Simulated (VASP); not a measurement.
PrScO: single point with PBE

Crystal: PrScO.

```
CELL_PARAMETERS angstrom
4.14900 0.00000 0.00000
0.00000 4.14900 0.00000
0.00000 0.00000 8.70053
ATOMIC_POSITIONS crystal
Pr 0.00000 0.50000 0.86828
Pr 0.50000 0.00000 0.13172
Sc 0.50000 0.00000 0.55592
Sc 0.00000 0.50000 0.44408
O 0.50000 0.50000 0.00000
O 0.00000 0.00000 0.00000
```

The cell was generated, and may not be a known phase.

- Program: VASP 6.6.1
- Task: single point
- Functional: PBE
- Potentials or basis: VASP PAW PBE potentials, release 64 (Pr_3, Sc_sv, O), 4f in core
- Cutoff: 600 eV
- k mesh: 4 × 4 × 3
- Occupations: gaussian, width 0.2 eV
- Spin: no spin polarisation
- Dipole correction: no
- Further INCAR settings: ALGO = Normal; EDIFF = 1e-06; NBANDS = 37

```
Pressure               : -0.4 GPa
Largest force          : 0.028 eV/Å
Band gap on the k mesh : zero (bands 28 and 29 overlap by 0.42 eV)
```

Forces on the atoms (eV/Å):
```
Pr   0.000  0.000  0.010
Pr   0.000  0.000 -0.010
Sc   0.000  0.000  0.028
Sc   0.000  0.000 -0.028
O    0.000  0.000  0.000
O    0.000  0.000  0.000
```

Stress tensor (GPa, compression positive):
```
-0.50  0.00  0.00
 0.00 -0.50  0.00
 0.00  0.00 -0.29
```

Levels at points of the mesh, in eV from the Fermi level:
| k point | band 26 | band 27 | band 28 | band 29 | band 30 | band 31 |
| --- | --- | --- | --- | --- | --- | --- |
| (0.00, 0.00, 0.00) | -1.06 | -0.91 | -0.08 | 0.39 | 0.89 | 1.07 |
| (0.50, 0.00, 0.00) | -1.98 | -0.54 | -0.54 | 0.44 | 0.44 | 0.62 |
| (0.50, 0.50, 0.00) | -0.79 | -0.46 | -0.46 | -0.16 | -0.16 | 0.58 |

Wall time 2.1 min on 1 thread of Intel(R) Xeon(R) Platinum 8259CL CPU @ 2.50GHz (Skylake/Cascade Lake), on a shared host, peak memory 0.31 GiB.

Caveat: the k points lie up to 0.38 Å⁻¹ apart; spin-orbit coupling is left out, which moves the levels of the heavy elements; the 4f electrons are frozen in the core, so they carry no moment and show no levels; the run has no spin polarisation. With open d or f shells a metallic result of PBE can be an artefact of self-interaction; +U or a hybrid may open a gap.
